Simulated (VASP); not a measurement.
A run of VASP 6.6.1 is set up as follows.

The input INCAR:

```
SYSTEM = GaP
PREC = Accurate
ENCUT = 450
EDIFF = 1E-7
ISMEAR = -1
SIGMA = 0.02
LREAL = .False.
LASPH = .True.
NELM = 120
ALGO = Normal
ISIF = 2
LWAVE = .False.
LCHARG = .False.
LDIPOL = .True.
IDIPOL = 3
DIPOL = 0.5 0.5 0.500
IBRION = 2
NSW = 60
EDIFFG = -0.01
GGA_COMPAT = .False.
NELMIN = 4
NELMDL = -8
KPAR = 4
```

File KPOINTS:

```
Automatic mesh
0
Gamma
  8 6 1
  0 0 0
```

File POSCAR:

```
GaP
1.0
    3.8120652633      0.0000000000      0.0000000000
    0.0000000000      5.3910743960      0.0000000000
    0.0000000000      0.0000000000     19.8121000000
Ga P
3 3
Direct
    0.2500000000      0.1250000000      0.4037945179
    0.7500000000      0.6250000000      0.5000000000
    0.2500000000      0.1250000000      0.5962054821
    0.7500000000      0.8750000000      0.4037945179
    0.2500000000      0.3750000000      0.5000000000
    0.7500000000      0.8750000000      0.5962054821
```

Potentials or basis: VASP PAW LDA potentials, release 64 (Ga_d, P).

The run is started by

```sh
$ cat potpaw_LDA.64/Ga_d/POTCAR potpaw_LDA.64/P/POTCAR > POTCAR
$ mpirun -np 4 vasp_std > vasp.out
```

(1) Predict the energy gained by relaxing.

(2) Predict the band gap on the k mesh.

Results:

(1) 211.6 meV/atom.

(2) 0.21 eV (least direct gap 0.72 eV).

Caveat: semilocal functionals underestimate gaps, and a narrow one can read as zero.

Run time: the LDA relaxation behind this (6 atoms in its input) took 10 min (wall time) on 4 MPI ranks of Intel Xeon Platinum 8488C (Sapphire Rapids). The host was shared with other jobs.
